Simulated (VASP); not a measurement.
# Eu (Im-3m) in VASP: further runs, part 2 of 2

VASP 6.6.1. The steps go on from the part before.

## 4. Electric field gradients, PBE, collinear spin, ferromagnetic start (42.98 Å³/atom)

This run uses another cell than the first one, of 42.98 Å³/atom.

The input, INCAR:

```
SYSTEM = Eu
  PREC = Accurate
  ENCUT = 520
  EDIFF = 1E-8
  ISMEAR = -1
  SIGMA = 0.05
  LREAL = .FALSE.
  LASPH = .TRUE.
  NELM = 150
  ALGO = Normal
  ISIF = 2
  LWAVE = .FALSE.
  LCHARG = .FALSE.
  ISPIN = 2
  MAGMOM = 7
  LORBIT = 11
  LMAXMIX = 6
  GGA = PE
  LEFG = .TRUE.
  NBANDS = 18
```

The input, KPOINTS:

```
Automatic mesh
0
G
  14 14 14
  0 0 0
```

The input, POSCAR:

```
Eu
1.0
   -2.2065761641      2.2065761641      2.2065761641
    2.2065761641     -2.2065761641      2.2065761641
    2.2065761641      2.2065761641     -2.2065761641
Eu
1
Direct
    0.0000000000      0.0000000000      0.0000000000
```

Potentials or basis: VASP PAW PBE potentials, release 64 (Eu).

Command:

```console
> cat potpaw_PBE.64/Eu/POTCAR > POTCAR
> mpirun -np 1 vasp_std > vasp.out
```

OUTCAR:

```text
SYSTEM = Eu
   PREC = Accurate
   ENCUT = 520
   EDIFF = 1E-8
   ISMEAR = -1
   LREAL = .FALSE.
   LASPH = .TRUE.
   NELM = 150
   ISIF = 2
   ISPIN = 2
   LORBIT = 11
   GGA = PE

 ion  position               nearest neighbor table
   1  0.000  0.000  0.000-

  LATTYP: Found a body centered cubic cell.
 ALAT       =     4.4131523282

  Lattice vectors:

 A1 = (  -2.2065761641,   2.2065761641,   2.2065761641)
 A2 = (   2.2065761641,  -2.2065761641,   2.2065761641)
 A3 = (   2.2065761641,   2.2065761641,  -2.2065761641)

Analysis of symmetry for initial positions (statically):
=====================================================================
 Subroutine PRICEL returns:
 Original cell was already a primitive cell.

 Routine SETGRP: Setting up the symmetry group for a
 body centered cubic supercell.

 Subroutine GETGRP returns: Found 48 space group operations
 (whereof 48 operations were pure point group operations)
 out of a pool of 48 trial point group operations.

[... 1214 lines left out ...]

 POSITION                                       TOTAL-FORCE (eV/Angst)
 -----------------------------------------------------------------------------------
      0.00000      0.00000      0.00000         0.000000      0.000000      0.000000
 -----------------------------------------------------------------------------------
    total drift:                               -0.000000     -0.000000     -0.000000

  FREE ENERGIE OF THE ION-ELECTRON SYSTEM (eV)
  ---------------------------------------------------
  free  energy   TOTEN  =       -11.4421349730 eV

  energy  without entropy=      -11.4290672467  energy(sigma->0) =      -11.43560111

 Electric field gradients (V/A^2)
---------------------------------------------------------------------
 ion       V_xx      V_yy      V_zz      V_xy      V_xz      V_yz
---------------------------------------------------------------------
   1       0.000    -0.000    -0.000     0.002     0.002     0.002
---------------------------------------------------------------------

 Electric field gradients after diagonalization (V/A^2)
 (convention: |V_zz| > |V_xx| > |V_yy|)
----------------------------------------------------------------------
 ion       V_xx      V_yy      V_zz     asymmetry (V_yy - V_xx)/ V_zz
----------------------------------------------------------------------
   1      -0.002    -0.002     0.004       0.000
----------------------------------------------------------------------

           NMR quadrupolar parameters

 Cq : quadrupolar parameter    Cq=e*Q*V_zz/h
 eta: asymmetry parameters     (V_yy - V_xx)/ V_zz
 Q  : nuclear electric quadrupole moment in mb (millibarn)
----------------------------------------------------------------------
 ion       Cq(MHz)       eta       Q (mb)
----------------------------------------------------------------------
   1       0.000       0.000       1.000
----------------------------------------------------------------------

 total charge

# of ion       s       p       d       f       tot
--------------------------------------------------
    1        2.084   5.712   0.283   6.650  14.729

 magnetization (x)

# of ion       s       p       d       f       tot
--------------------------------------------------
    1       -0.004  -0.096   0.123   6.647   6.670
```

OSZICAR:

```text
N       E                     dE             d eps       ncg     rms          rms(c)
DAV:   1     0.104320933355E+03    0.10432E+03   -0.66620E+03  9172   0.414E+03
DAV:   2     0.727644312587E+01   -0.97044E+02   -0.86189E+02  9528   0.277E+02
DAV:   3    -0.748779366587E+01   -0.14764E+02   -0.14517E+02 11264   0.990E+01
[... 13 lines left out ...]
DAV:  17    -0.114421349433E+02   -0.13759E-06   -0.14575E-06 12054   0.218E-02    0.121E-02
DAV:  18    -0.114421349607E+02   -0.17440E-07   -0.30662E-07 13770   0.849E-03    0.421E-03
DAV:  19    -0.114421349877E+02   -0.26935E-07   -0.91721E-08 12802   0.588E-03    0.359E-03
DAV:  20    -0.114421349695E+02    0.18165E-07   -0.41263E-08 10974   0.390E-03    0.134E-03
DAV:  21    -0.114421349730E+02   -0.34497E-08   -0.90167E-09  6140   0.202E-03
   1 F= -.11442135E+02 E0= -.11435601E+02  d E =-.130677E-01  mag=     7.2671
```

Run time: 2.6 min. Hardware: 1 thread of Intel Xeon Platinum 8488C (Sapphire Rapids), shared host; peak memory 0.27 GiB.

What came out:

| Property | Result |
| --- | --- |
| Free energy | -11.4421 eV |
| Pressure | -0.5 GPa |
| Net moment | 7.27 μB per cell |
| Site moments | Eu +6.67 μB |
| Largest electric field gradient by atom | under 0.05 V/Å² on every atom |
| Valence electrons inside the program's atomic spheres | Eu 14.73 |

Caveat: spin-orbit coupling is left out, which moves the levels of the heavy elements; semilocal functionals describe open f shells poorly, which spoils levels, moments and volumes.

## 5. The runs side by side

```csv
cell,gap on the mesh (eV),pressure (GPa),moment (μB)
"a = 3.771 Å, angles 109.5°, 1 atom",none,0.0,7.25
"a = 3.797 Å, angles 109.5°, 1 atom",none,-0.3,7.26
"a = 3.822 Å, angles 109.5°, 1 atom",none,-0.5,7.27
```

Alike in all rows: task electric field gradients; level PBE; potentials or basis VASP PAW PBE potentials, release 64 (Eu); spin collinear, ferromagnetic start; k mesh 14 × 14 × 14; cutoff (eV) 520; smearing fermi-dirac 0.05 eV.

Caveats: spin-orbit coupling is left out, which moves the levels of the heavy elements; semilocal functionals describe open f shells poorly, which spoils levels, moments and volumes.

Absolute energies hang on the potentials; compare differences alone.
